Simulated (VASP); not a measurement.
# Al (P1) in VASP: relaxation of cell and atoms with PBE

Aim: the relaxation of cell and atoms of Al with PBE.

All numbers are computed with VASP 6.6.1; they aren't measurements. Logs are shortened: lines on timing, memory, paths and dates and some standing lists are left out, and cuts for length are marked.

## (1) The cell of the first run

The typed cell holds 4 atoms: a = 2.758 Å, b = 5.643 Å, c = 5.503 Å, α = 120.19°, β = 90.10°, γ = 91.57°.

## (2) Relaxation of cell and atoms, PBE

File INCAR:

```
SYSTEM = Al
ALGO     = Fast           ! electronic algorithm
EDIFF    = 1E-6           ! SCF threshold, eV
EDIFFG   = -0.025         ! ionic threshold
ENCUT    = 600            ! plane-wave cutoff, eV
GGA      = PE             ! functional
IBRION   = 2              ! ionic algorithm
ISIF     = 3              ! what is computed and relaxed
ISMEAR   = 0              ! smearing method
LASPH    = .TRUE.         ! aspherical terms in the spheres
LCHARG   = .FALSE.        ! write CHGCAR
LREAL    = .FALSE.        ! projectors in reciprocal space
LWAVE    = .FALSE.        ! write WAVECAR
NELM     = 100            ! most SCF steps
NSW      = 80             ! ionic steps
PREC     = Accurate       ! precision mode
SIGMA    = 0.2            ! smearing width, eV
```

File KPOINTS:

```
k-points
0
G
  8 4 4
  0 0 0
```

File POSCAR:

```
Al
1.0
   -0.0408766114      0.0205836380      2.7571559710
    2.8485014125     -4.8708758667     -0.0758870664
    2.7086251038      4.7900295510     -0.0052223644
Al
4
Direct
    0.5125585034      0.0104805375      0.0373360295
    0.5120830113      0.9795096776      0.4426746763
    0.4738470280      0.5017350975      1.0124190247
    0.5015114572      0.5082746875      0.5075702696
```

Potentials or basis: VASP PAW PBE potentials, release 64 (Al).

On the command line:

```bash
> cat potpaw_PBE.64/Al/POTCAR > POTCAR
> mpirun -np 1 vasp_std > vasp.out
```

OUTCAR:

```text
SYSTEM = Al
   EDIFF = 1E-6
   EDIFFG = -0.025
   ENCUT = 600
   GGA = PE
   IBRION = 2
   ISIF = 3
   ISMEAR = 0
   LASPH = .TRUE.
   LREAL = .FALSE.
   NELM = 100
   NSW = 80
   PREC = Accurate

 ion  position               nearest neighbor table
   1  0.513  0.010  0.037-   2 2.32   4 2.70   3 2.80   3 2.85   4 2.87   2 3.19
   2  0.512  0.980  0.443-   1 2.32   3 2.54   4 2.82   4 2.85   3 3.04   1 3.19
   3  0.474  0.502  0.012-   2 2.54   4 2.71   4 2.80   1 2.80   1 2.85   2 3.04
   4  0.502  0.508  0.508-   1 2.70   3 2.71   3 2.80   2 2.82   2 2.85   1 2.87

  LATTYP: Found a triclinic cell.
 ALAT       =     5.5583063954
 B/A-ratio  =     0.9900179209
 C/A-ratio  =     0.4961107923
 COS(alpha) =     0.0017478352
 COS(beta)  =     0.0295194891
 COS(gamma) =     0.4794729442

  Lattice vectors:

 A1 = (  -5.5571265163,   0.0808463157,   0.0811094308)
 A2 = (  -2.7086251038,  -4.7900295510,   0.0052223644)
 A3 = (  -0.0408766114,   0.0205836380,   2.7571559710)

Analysis of symmetry for initial positions (statically):
=====================================================================
 Subroutine PRICEL returns:
 Original cell was already a primitive cell.

 Routine SETGRP: Setting up the symmetry group for a
 triclinic supercell.

 Subroutine GETGRP returns: Found  1 space group operations
 (whereof  1 operations were pure point group operations)
 out of a pool of  2 trial point group operations.

The static configuration has the point symmetry C_1 .

Analysis of symmetry for dynamics (positions and initial velocities):
=====================================================================
 Subroutine PRICEL returns:
 Original cell was already a primitive cell.

 Routine SETGRP: Setting up the symmetry group for a
 triclinic supercell.

 Subroutine GETGRP returns: Found  1 space group operations
 (whereof  1 operations were pure point group operations)
 out of a pool of  2 trial point group operations.

The dynamic configuration has the point symmetry C_1 .

 Subroutine INISYM returns: Found  1 space group operations
 (whereof  1 operations are pure point group operations),
 and found     1 'primitive' translations

----------------------------------------------------------------------------------------

                                     Primitive cell

  volume of cell :      73.9761

  direct lattice vectors                    reciprocal lattice vectors
    -0.040876611  0.020583638  2.757155971     0.005257625 -0.002577503  0.362789766
     2.848501413 -4.870875867 -0.075887066     0.178530104 -0.100949975  0.003400469
     2.708625104  4.790029551 -0.005222364     0.181520750  0.106124242  0.001898888

  length of vectors
     2.757535790  5.643150791  5.502822941     0.362837016  0.205123033  0.210275398

  position of ions in fractional coordinates (direct lattice)
     0.512558503  0.010480538  0.037336029
     0.512083011  0.979509678  0.442674676
     0.473847028  0.501735098  0.012419025
     0.501511457  0.508274687  0.507570270

  ion indices of the primitive-cell ions
   primitive index   ion index
                 1           1
                 2           2
                 3           3
                 4           4

----------------------------------------------------------------------------------------

 KPOINTS: k-points

Automatic generation of k-mesh.
 Grid dimensions read from file:
 generate k-points for:    8    4    4

 Generating k-lattice:

  Cartesian coordinates                     Fractional coordinates (reciprocal lattice)
     0.000657203 -0.000322188  0.045348721     0.125000000  0.000000000  0.000000000
     0.044632526 -0.025237494  0.000850117     0.000000000  0.250000000  0.000000000
     0.045380187  0.026531061  0.000474722     0.000000000 -0.000000000  0.250000000

  Length of vectors
     0.045354627  0.051280758  0.052568850

  Shift w.r.t. Gamma in fractional coordinates (k-lattice)
     0.000000000  0.000000000  0.000000000

 Subroutine IBZKPT returns following result:
 ===========================================

 Found     68 irreducible k-points:

 Following reciprocal coordinates:
            Coordinates               Weight
  0.000000  0.000000  0.000000      1.000000
  0.125000  0.000000 -0.000000      2.000000
  0.250000  0.000000 -0.000000      2.000000
  0.375000  0.000000 -0.000000      2.000000
  0.500000  0.000000 -0.000000      1.000000
 -0.000000  0.250000 -0.000000      2.000000
[... 16 lines left out ...]
  0.500000  0.000000  0.250000      2.000000
 -0.375000 -0.000000  0.250000      2.000000
 [... further k-points ...]
   k-points           NKPTS =     68   k-points in BZ     NKDIM =     68   number of bands    NBANDS=     10
   number of dos      NEDOS =    301   number of ions     NIONS =      4
   total plane-waves  NPLWV =  55296
   dimension x,y,z NGX =    24 NGY =   48 NGZ =   48
   dimension x,y,z NGXF=    48 NGYF=   96 NGZF=   96
   ions per type =               4
   NGX,Y,Z   is equivalent  to a cutoff of  14.47, 14.14, 14.50 a.u.
   NGXF,Y,Z  is equivalent  to a cutoff of  28.94, 28.28, 29.00 a.u.
 SYSTEM =  Al
   PREC   = accura    normal or accurate (medium, high low for compatibility)
   ISTART =      0    job   : 0-new  1-cont  2-samecut
   ICHARG =      2    charge: 1-file 2-atom 10-const
   ISPIN  =      1    spin polarized calculation?
   LNONCOLLINEAR =      F non collinear calculations
   LSORBIT =      F    spin-orbit coupling
   LASPH  =      T    aspherical Exc in radial PAW
   ENCUT  =  600.0 eV  44.10 Ry    6.64 a.u.   5.51 11.27 10.99*2*pi/ulx,y,z
   NELM   =    100;   NELMIN=  2; NELMDL= -5     # of ELM steps
   EDIFF  = 0.1E-05   stopping-criterion for ELM
   LREAL  =      F    real-space projection
   EDIFFG = -.3E-01   stopping-criterion for IOM
   NSW    =     80    number of steps for IOM
   IBRION =      2    ionic relax: 0-MD 1-quasi-New 2-CG
   NFREE  =      1    steps in history (QN), initial steepest desc. (CG)
   ISIF   =      3    stress and relaxation
   ISYM   =      2    0-nonsym 1-usesym 2-fastsym
   POTIM  = 0.5000    time-step for ionic-motion
   TEBEG  =    0.0;   TEEND  =   0.0 temperature during run
   PSTRESS=    0.0 pullay stress
   NELECT =      12.0000    total number of electrons
   NUPDOWN=      -1.0000    fix difference up-down
   EMIN   =  10.00;   EMAX   =-10.00  energy-range for DOS
   EFERMI =   0.00;   METHOD = LEGACY
   ISMEAR =     0;   SIGMA  =   0.20  broadening in eV -4-tet -1-fermi 0-gaus
   EFERMI_NEDOS =   21; number of points for ismear=-14 and -15
   IALGO  =     68    algorithm
   IMIX   =      4    mixing-type and parameters
     AMIX     =   0.40;   BMIX     =  1.00
     AMIX_MAG =   1.60;   BMIX_MAG =  1.00
  volume/ion in A,a.u.               =      18.49       124.80
  Fermi-wavevector in a.u.,A,eV,Ry     =   0.892835  1.687214 10.845952  0.797155
  Thomas-Fermi vector in A             =   2.014835
   LORBIT       =      0    0 simple, 1 ext, 2 COOP (PROOUT), +10 PAW based schemes
   GGA     = PE    functional components
   LHFCALC =     F    Hartree Fock is set to
   AEXX    =    0.0000 exact exchange contribution
   IVDW    =     0    specifies the selected vdW correction
   LEPSILON=     F    determine dielectric tensor
   LRPA    =     F    only Hartree local field effects (RPA)
 conjugate gradient relaxation of ions
 non-spin polarized calculation
 RMM-DIIS sequential band-by-band and
 Gauss-broadening in eV      SIGMA  =   0.20
  energy-cutoff  :      600.00
  volume of cell :       73.98
 maximum number of plane-waves:      2494
 NGX is ok and might be reduce to    24

--------------------------------------- Ionic step        1  -------------------------------------------

 number of electron      12.0000000 magnetization

 Free energy of the ion-electron system (eV)
  ---------------------------------------------------
  ext. energy  EPLUGINS =         0.00000000
  ---------------------------------------------------
  free energy    TOTEN  =       -13.49240332 eV

  energy without entropy =      -13.44519712  energy(sigma->0) =      -13.46880022

------------------------ aborting loop because EDIFF is reached ----------------------------------------

  FORCE on cell =-STRESS in cart. coord.  units (eV):
  Direction    XX          YY          ZZ          XY          YZ          ZX
  --------------------------------------------------------------------------------------
  -------------------------------------------------------------------------------------
  Total        1.8790933      3.8426214      0.4938789      1.4671517      0.2001972     -0.1841706
  in kB       40.6974625     83.2236156     10.6964451     31.7756169      4.3358777     -3.9887717
  external PRESSURE =      44.8725077 kB  Pullay stress =       0.0000000 kB
[... 95 lines left out ...]
  FREE ENERGIE OF THE ION-ELECTRON SYSTEM (eV)
  ---------------------------------------------------
  free  energy   TOTEN  =       -13.9930167141 eV

  energy  without entropy=      -13.9399742218  energy(sigma->0) =      -13.96649547

 E-fermi :   6.9775     XC(G=0):  -9.8126

 val. band max:        6.9694772068   @ k =   0.5000   0.2500   0.2500
 cond. band min:       6.9913568480   @ k =   0.5000   0.2500  -0.0000
 fundamental gap:      0.0218796412
 Fermi energy:         6.9775120362

 k-point     1 :       0.0000    0.0000    0.0000
  band No.  band energies     occupation
      1      -3.5132      2.00000
      2       2.6601      2.00000
      3       2.6671      2.00000
      4       2.7963      2.00000
      5       2.8875      2.00000
      6       3.3041      2.00000
      7       3.9084      2.00000
      8      13.4421      0.00000
      9      13.4519      0.00000
     10      15.0326      0.00000
[... 287 lines left out ...]
 k-point    24 :      -0.3750   -0.0000    0.2500
  band No.  band energies     occupation
      1      -0.6633      2.00000
      2       2.7145      2.00000
      3       3.6619      2.00000
      4       4.7558      2.00000
      5       5.2396      2.00000
      6       5.8503      2.00000
      7       6.0894      2.00000
      8       7.5583      0.00004
      9       7.6851      0.00000
     10       8.1484      0.00000

 [... further k-points ...]

[... ionic steps 4 to 35 ...]

--------------------------------------- Ionic step       36  -------------------------------------------

 number of electron      12.0000000 magnetization

------------------------ aborting loop because EDIFF is reached ----------------------------------------
[... 71 lines left out ...]
--------------------------------------- Ionic step       38  -------------------------------------------

 number of electron      12.0000000 magnetization

 Free energy of the ion-electron system (eV)
  ---------------------------------------------------
  ext. energy  EPLUGINS =         0.00000000
  ---------------------------------------------------
  free energy    TOTEN  =       -14.98124134 eV

  energy without entropy =      -14.96073417  energy(sigma->0) =      -14.97098776

 E-fermi :   7.8642     XC(G=0): -10.1903

 val. band max:        7.7744563671   @ k =   0.1250   0.5000  -0.0000
 cond. band min:       8.1347378827   @ k =   0.3750   0.2500   0.5000
 fundamental gap:      0.3602815156
 Fermi energy:         7.8642472132

 k-point     1 :       0.0000    0.0000    0.0000
  band No.  band energies     occupation
      1      -3.1385      2.00000
      2       3.2507      2.00000
      3       3.2515      2.00000
      4       3.4498      2.00000
      5       3.7309      2.00000
      6       5.0708      2.00000
      7       6.3938      2.00000
      8      13.2224      0.00000
      9      13.2300      0.00000
     10      13.9305      0.00000
[... 330 lines left out ...]
  FREE ENERGIE OF THE ION-ELECTRON SYSTEM (eV)
  ---------------------------------------------------
  free  energy   TOTEN  =       -14.9812413439 eV

  energy  without entropy=      -14.9607341720  energy(sigma->0) =      -14.97098776

 reached required accuracy - stopping structural energy minimisation
```

Wall time 17 min (1 thread of Intel Xeon Platinum 8488C (Sapphire Rapids), shared host); peak memory 0.27 GiB.

Results:

* Free energy: -14.9812 eV
* Relaxed volume: 16.52 Å³/atom
* Relaxed cell: a = 2.831 Å, b = 5.662 Å, c = 5.776 Å, α = 119.38°, β = 89.97°, γ = 120.00°
* Space group after relaxing (to 0.1 Å): Fm-3m (No. 225)
* Energy gained by relaxing: 372.2 meV/atom
* Ionic steps: 38
* Pressure after relaxing: 0.0 GPa
* Largest force after relaxing: 0.024 eV/Å
* Band gap on the k mesh: zero (bands 6 and 7 overlap by 4.05 eV)

Forces in eV/Å, atoms in the order of the input:
```
Al   0.009 -0.001  0.013
Al  -0.005  0.002  0.003
Al   0.000 -0.002  0.008
Al  -0.005  0.001 -0.023
```

Stress tensor (GPa, compression positive):
```
 0.01 -0.08 -0.04
-0.08  0.03 -0.04
-0.04 -0.04  0.05
```

The path:
```csv
step,energy change (eV),largest force (eV/Å),pressure (GPa),volume (Å³)
1,0.0000,3.1915,4.49,73.98
2,-0.5001,0.4902,-3.07,79.61
3,-0.5006,0.5562,-2.85,79.32
4,-0.6236,0.3633,-0.94,76.06
5,-0.6567,0.2824,0.96,73.78
6,-0.7553,0.3660,1.07,73.08
7,-0.8137,0.4762,1.24,72.09
8,-0.8161,0.5028,1.34,71.83
9,-0.8809,0.1646,-1.31,73.80
10,-0.8892,0.1398,-2.25,74.57
11,-0.9595,0.3072,-1.79,72.96
12,-1.1884,0.9240,0.89,67.68
13,0.7405,3.7792,33.44,55.00
14,-1.1933,1.0934,1.50,67.02
15,-1.1985,1.1838,2.41,66.14
16,-1.1990,1.1514,2.07,66.45
17,-1.2140,1.1418,2.29,66.12
18,-1.2249,1.1139,2.71,65.67
19,-1.2054,1.1083,3.97,64.71
20,-1.2270,1.1064,2.97,65.44
21,-1.2523,1.0129,2.46,65.71
22,-1.3134,0.7723,1.05,66.51
23,-1.3759,0.4842,-1.30,68.11
24,-1.3815,0.4437,-2.03,68.69
25,-1.3992,0.4341,-1.57,68.13
26,-1.4320,0.4121,0.02,66.48
27,-1.4355,0.4085,0.93,65.68
28,-1.4485,0.3506,0.69,65.77
29,-1.4670,0.2660,0.18,66.03
30,-1.4769,0.1653,-0.15,66.24
31,-1.4810,0.0904,-0.49,66.49
32,-1.4853,0.0860,0.10,66.01
33,-1.4855,0.0937,0.23,65.91
34,-1.4872,0.0704,0.04,66.07
35,-1.4878,0.0504,-0.13,66.22
36,-1.4885,0.0331,0.02,66.10
37,-1.4885,0.0340,0.01,66.11
38,-1.4888,0.0238,0.03,66.09
```

Final structure:
```yaml
crystal:
  lattice:
    - [-0.76232, 0.44332, 2.69017]
    - [2.64948, -4.79216, -1.43826]
    - [2.94328, 4.96996, 0.01790]
  atoms:
    - { symbol: Al, position: [0.49745, 0.99899, 0.99963] }
    - { symbol: Al, position: [0.50108, 0.00081, 0.50009] }
    - { symbol: Al, position: [0.49733, 0.49937, 0.00012] }
    - { symbol: Al, position: [0.50413, 0.50083, 0.50016] }
```

The gap in the log of VASP goes by the Fermi energy; the results here count the filled bands.